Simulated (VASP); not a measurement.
# AlCo (rocksalt type) (Fm-3m) in VASP: single point with LDA

Aim: the single point of AlCo (rocksalt type) with LDA.

Program: VASP 6.6.1. These are calculated values, not measurements. Logs are shortened: lines on timing, memory, paths and dates and some standing lists are left out, and cuts for length are marked.

## 1. The cell of the first run

It takes space group Fm-3m (No. 225, cubic). The conventional cell has a = 4.681 Å, b = 4.681 Å, c = 4.681 Å, α = 90.00°, β = 90.00°, γ = 90.00°. Within 3.1 Å of Co (site symmetry m-3m) lie 6 Al at 2.34 Å. Within 3.1 Å of Al (site symmetry m-3m) lie 6 Co at 2.34 Å.

## 2. Single point, LDA

File POSCAR:

```
AlCo
1.0
    0.0000000000      2.3403248759      2.3403248759
    2.3403248759      0.0000000000      2.3403248759
    2.3403248759      2.3403248759      0.0000000000
Co Al
1 1
Direct
    0.0000000000      0.0000000000      0.0000000000
    0.5000000000      0.5000000000      0.5000000000
```

File INCAR.step1:

```
ALGO = Normal
EDIFF = 1E-6
ENCUT = 520
GGA = CA
GGA_COMPAT = F
ISIF = 2
ISMEAR = -1
LASPH = T
LCHARG = T
LMAXMIX = 4
LORBIT = 11
LREAL = F
LWAVE = F
NBANDS = 13
NEDOS = 2001
NELM = 120
PREC = Accurate
SIGMA = 0.08
```

File KPOINTS.step1:

```
k-points
0
Gamma
  15 15 15
```

File INCAR.step2:

```
ALGO = Normal
EDIFF = 1E-6
ENCUT = 520
GGA = CA
GGA_COMPAT = F
ICHARG = 11
ISIF = 2
ISMEAR = -5
LASPH = T
LCHARG = F
LMAXMIX = 4
LORBIT = 11
LREAL = F
LWAVE = F
NEDOS = 2001
NELM = 120
PREC = Accurate
SIGMA = 0.08
```

File KPOINTS.step2:

```
k-points
0
Gamma
  23 23 23
```

Potentials or basis: VASP PAW LDA potentials, release 64 (Co, Al).

Run with:

```console
$ cat potpaw_LDA.64/Co/POTCAR potpaw_LDA.64/Al/POTCAR > POTCAR
$ cp INCAR.step1 INCAR
$ cp KPOINTS.step1 KPOINTS
$ mpirun -np 1 vasp_std > vasp.out
$ cp INCAR.step2 INCAR
$ cp KPOINTS.step2 KPOINTS
$ mpirun -np 1 vasp_std > vasp.out
```

OUTCAR:

```text
EDIFF = 1E-6
   ENCUT = 520
   GGA = CA
   ICHARG = 11
   ISIF = 2
   ISMEAR = -5
   LASPH = T
   LORBIT = 11
   LREAL = F
   NELM = 120
   PREC = Accurate

 ion  position               nearest neighbor table
   1  0.000  0.000  0.000-   2 2.34   2 2.34   2 2.34   2 2.34   2 2.34   2 2.34
   2  0.500  0.500  0.500-   1 2.34   1 2.34   1 2.34   1 2.34   1 2.34   1 2.34

  LATTYP: Found a face centered cubic cell.
 ALAT       =     4.6806497518

  Lattice vectors:

 A1 = (   0.0000000000,   2.3403248759,   2.3403248759)
 A2 = (   2.3403248759,   0.0000000000,   2.3403248759)
 A3 = (   2.3403248759,   2.3403248759,   0.0000000000)

Analysis of symmetry for initial positions (statically):
=====================================================================
 Subroutine PRICEL returns:
 Original cell was already a primitive cell.

 Routine SETGRP: Setting up the symmetry group for a
 face centered cubic supercell.

 Subroutine GETGRP returns: Found 48 space group operations
 (whereof 48 operations were pure point group operations)
 out of a pool of 48 trial point group operations.

The static configuration has the point symmetry O_h .

Analysis of symmetry for dynamics (positions and initial velocities):
=====================================================================
 Subroutine PRICEL returns:
 Original cell was already a primitive cell.

 Routine SETGRP: Setting up the symmetry group for a
 face centered cubic supercell.

 Subroutine GETGRP returns: Found 48 space group operations
 (whereof 48 operations were pure point group operations)
 out of a pool of 48 trial point group operations.

The dynamic configuration has the point symmetry O_h .

 Subroutine INISYM returns: Found 48 space group operations
 (whereof 48 operations are pure point group operations),
 and found     1 'primitive' translations

----------------------------------------------------------------------------------------

                                     Primitive cell

  volume of cell :      25.6365

  direct lattice vectors                    reciprocal lattice vectors
     0.000000000  2.340324876  2.340324876    -0.213645552  0.213645552  0.213645552
     2.340324876  0.000000000  2.340324876     0.213645552 -0.213645552  0.213645552
     2.340324876  2.340324876  0.000000000     0.213645552  0.213645552 -0.213645552

  length of vectors
     3.309719180  3.309719180  3.309719180     0.370044951  0.370044951  0.370044951

  position of ions in fractional coordinates (direct lattice)
     0.000000000  0.000000000  0.000000000
     0.500000000  0.500000000  0.500000000

  ion indices of the primitive-cell ions
   primitive index   ion index
                 1           1
                 2           2

----------------------------------------------------------------------------------------

 KPOINTS: k-points

Automatic generation of k-mesh.
 Grid dimensions read from file:
 generate k-points for:   23   23   23

 Generating k-lattice:

  Cartesian coordinates                     Fractional coordinates (reciprocal lattice)
    -0.009288937  0.009288937  0.009288937     0.043478261  0.000000000  0.000000000
     0.009288937 -0.009288937  0.009288937     0.000000000  0.043478261  0.000000000
     0.009288937  0.009288937 -0.009288937     0.000000000  0.000000000  0.043478261

  Length of vectors
     0.016088911  0.016088911  0.016088911

  Shift w.r.t. Gamma in fractional coordinates (k-lattice)
     0.000000000  0.000000000  0.000000000

 TETIRR: Found   1662 inequivalent tetrahedra from    73002

 Subroutine IBZKPT returns following result:
 ===========================================

 Found    364 irreducible k-points:

 Following reciprocal coordinates:
            Coordinates               Weight
  0.000000  0.000000  0.000000      1.000000
  0.043478  0.000000  0.000000      8.000000
  0.086957  0.000000  0.000000      8.000000
  0.130435  0.000000  0.000000      8.000000
  0.173913  0.000000  0.000000      8.000000
  0.217391  0.000000  0.000000      8.000000
[... 16 lines left out ...]
  0.478261  0.043478  0.000000     24.000000
 -0.478261  0.043478  0.000000     24.000000
 [... further k-points ...]
   k-points           NKPTS =    364   k-points in BZ     NKDIM =    364   number of bands    NBANDS=     10
   number of dos      NEDOS =   2001   number of ions     NIONS =      2
   total plane-waves  NPLWV =  21952
   dimension x,y,z NGX =    28 NGY =   28 NGZ =   28
   dimension x,y,z NGXF=    56 NGYF=   56 NGZF=   56
   ions per type =               1   1
   NGX,Y,Z   is equivalent  to a cutoff of  14.06, 14.06, 14.06 a.u.
   NGXF,Y,Z  is equivalent  to a cutoff of  28.13, 28.13, 28.13 a.u.
 SYSTEM =  unknown system
   PREC   = accura    normal or accurate (medium, high low for compatibility)
   ISTART =      0    job   : 0-new  1-cont  2-samecut
   ICHARG =     11    charge: 1-file 2-atom 10-const
   ISPIN  =      1    spin polarized calculation?
   LNONCOLLINEAR =      F non collinear calculations
   LSORBIT =      F    spin-orbit coupling
   LASPH  =      T    aspherical Exc in radial PAW
   ENCUT  =  520.0 eV  38.22 Ry    6.18 a.u.   6.15  6.15  6.15*2*pi/ulx,y,z
   NELM   =    120;   NELMIN=  2; NELMDL=  0     # of ELM steps
   EDIFF  = 0.1E-05   stopping-criterion for ELM
   LREAL  =      F    real-space projection
   EDIFFG = 0.1E-04   stopping-criterion for IOM
   NSW    =      0    number of steps for IOM
   IBRION =     -1    ionic relax: 0-MD 1-quasi-New 2-CG
   NFREE  =      0    steps in history (QN), initial steepest desc. (CG)
   ISIF   =      2    stress and relaxation
   ISYM   =      2    0-nonsym 1-usesym 2-fastsym
   POTIM  = 0.5000    time-step for ionic-motion
   TEBEG  =    0.0;   TEEND  =   0.0 temperature during run
   PSTRESS=    0.0 pullay stress
   NELECT =      12.0000    total number of electrons
   NUPDOWN=      -1.0000    fix difference up-down
   EMIN   =  10.00;   EMAX   =-10.00  energy-range for DOS
   EFERMI =   0.00;   METHOD = LEGACY
   ISMEAR =    -5;   SIGMA  =   0.08  broadening in eV -4-tet -1-fermi 0-gaus
   EFERMI_NEDOS =   21; number of points for ismear=-14 and -15
   IALGO  =     38    algorithm
   IMIX   =      4    mixing-type and parameters
     AMIX     =   0.40;   BMIX     =  1.00
     AMIX_MAG =   1.60;   BMIX_MAG =  1.00
  volume/ion in A,a.u.               =      12.82        86.50
  Fermi-wavevector in a.u.,A,eV,Ry     =   1.271108  2.402046 21.983143  1.615715
  Thomas-Fermi vector in A             =   2.404059
   LORBIT       =     11    0 simple, 1 ext, 2 COOP (PROOUT), +10 PAW based schemes
   GGA     = CA    functional components
   LHFCALC =     F    Hartree Fock is set to
   AEXX    =    0.0000 exact exchange contribution
   IVDW    =     0    specifies the selected vdW correction
   LEPSILON=     F    determine dielectric tensor
   LRPA    =     F    only Hartree local field effects (RPA)
 non-spin polarized calculation
 Fermi weights with tetrahedron method with Bloechl corrections
  energy-cutoff  :      520.00
  volume of cell :       25.64
 maximum number of plane-waves:       701
 NGX is ok and might be reduce to    28

 number of electron      11.9999998 magnetization

 Free energy of the ion-electron system (eV)
  ---------------------------------------------------
  ext. energy  EPLUGINS =         0.00000000
  ---------------------------------------------------
  free energy    TOTEN  =       -11.96301370 eV

  energy without entropy =      -11.96301370  energy(sigma->0) =      -11.96301370

 E-fermi :   8.8930     XC(G=0): -11.9301

 val. band max:        8.8883262553   @ k =  -0.3478   0.4348   0.1304
 cond. band min:       8.8294997983   @ k =  -0.4348   0.3478   0.0000
 fundamental gap:     -0.0588264569
 Fermi energy:         8.8930430919

 k-point     1 :       0.0000    0.0000    0.0000
  band No.  band energies     occupation
      1      -1.2766      2.00000
      2       7.2634      2.00000
      3       7.2634      2.00000
      4       7.2634      2.00000
      5       7.4264      2.00000
      6       7.4264      2.00000
      7      16.5470      0.00000
      8      16.5470      0.00000
      9      16.5470      0.00000
     10      20.5042      0.00000

 k-point     2 :       0.0435    0.0000    0.0000
  band No.  band energies     occupation
      1      -1.2367      2.00000
      2       7.2438      2.00000
      3       7.2720      2.00000
      4       7.2720      2.00000
      5       7.4197      2.00000
      6       7.4197      2.00000
      7      16.2645      0.00000
      8      16.5382      0.00000
      9      16.5382      0.00000
     10      20.0577      0.00000

 k-point     3 :       0.0870    0.0000    0.0000
  band No.  band energies     occupation
      1      -1.1174      2.00000
      2       7.1849      2.00000
      3       7.2839      2.00000
      4       7.2839      2.00000
      5       7.4143      2.00000
      6       7.4143      2.00000
      7      15.5320      0.00000
      8      16.5143      0.00000
      9      16.5143      0.00000
     10      19.6836      0.00000
[... 248 lines left out ...]
 k-point    23 :       0.4783    0.0435    0.0000
  band No.  band energies     occupation
      1       2.9345      2.00000
      2       4.1117      2.00000
      3       6.7356      2.00000
      4       6.7728      2.00000
      5       8.2303      2.00000
      6       8.2439      2.00000
      7       9.0941      0.00000
      8      15.9023      0.00000
      9      16.1112      0.00000
     10      17.5782      0.00000

 k-point    24 :      -0.4783    0.0435    0.0000
  band No.  band energies     occupation
      1       3.3860      2.00000
      2       3.6611      2.00000
      3       6.7332      2.00000
      4       6.7605      2.00000
      5       8.2436      2.00000
      6       8.2586      2.00000
      7       9.0447      0.00000
      8      15.8668      0.00000
      9      16.1086      0.00000
     10      17.6843      0.00000

 [... further k-points ...]

------------------------ aborting loop because EDIFF is reached ----------------------------------------

  FORCE on cell =-STRESS in cart. coord.  units (eV):
  Direction    XX          YY          ZZ          XY          YZ          ZX
  --------------------------------------------------------------------------------------
  -------------------------------------------------------------------------------------
  Total        0.1071280      0.1071280      0.1071280      0.0000000     -0.0000000      0.0000000
  in kB        6.6950676      6.6950676      6.6950676      0.0000000     -0.0000000      0.0000000
  external PRESSURE =       6.6950676 kB  Pullay stress =       0.0000000 kB

 VOLUME and BASIS-vectors are now :
 -----------------------------------------------------------------------------
  energy-cutoff  :      520.00
  volume of cell :       25.64
      direct lattice vectors                 reciprocal lattice vectors
     0.000000000  2.340324876  2.340324876    -0.213645552  0.213645552  0.213645552
     2.340324876  0.000000000  2.340324876     0.213645552 -0.213645552  0.213645552
     2.340324876  2.340324876  0.000000000     0.213645552  0.213645552 -0.213645552

 POSITION                                       TOTAL-FORCE (eV/Angst)
 -----------------------------------------------------------------------------------
      0.00000      0.00000      0.00000         0.000000      0.000000      0.000000
      2.34032      2.34032      2.34032         0.000000      0.000000     -0.000000
 -----------------------------------------------------------------------------------
    total drift:                                0.000000     -0.000000     -0.000000

  FREE ENERGIE OF THE ION-ELECTRON SYSTEM (eV)
  ---------------------------------------------------
  free  energy   TOTEN  =       -11.9630136969 eV

  energy  without entropy=      -11.9630136969  energy(sigma->0) =      -11.96301370

 total charge

# of ion       s       p       d       tot
------------------------------------------
    1        0.426   0.383   7.688   8.497
    2        0.468   0.411   0.000   0.879
--------------------------------------------------
tot          0.894   0.794   7.688   9.376
```

Wall time 2.7 min (1 thread of Intel Xeon 8481C, shared host); peak memory 0.23 GiB.

What came out:

```
Valence electrons inside the program's atomic spheres : Co 8.50; Al 0.88
```

Levels at points of the mesh, in eV from the Fermi level:
```csv
k point,band 3,band 4,band 5,band 6,band 7,band 8,band 9,band 10
"(0.00, 0.00, 0.00)",-1.63,-1.63,-1.47,-1.47,7.65,7.65,7.65,11.61
```

Caveat: the run has no spin polarisation. Spin polarisation is off, so any magnetic state and its effect on volume and gap are missing.
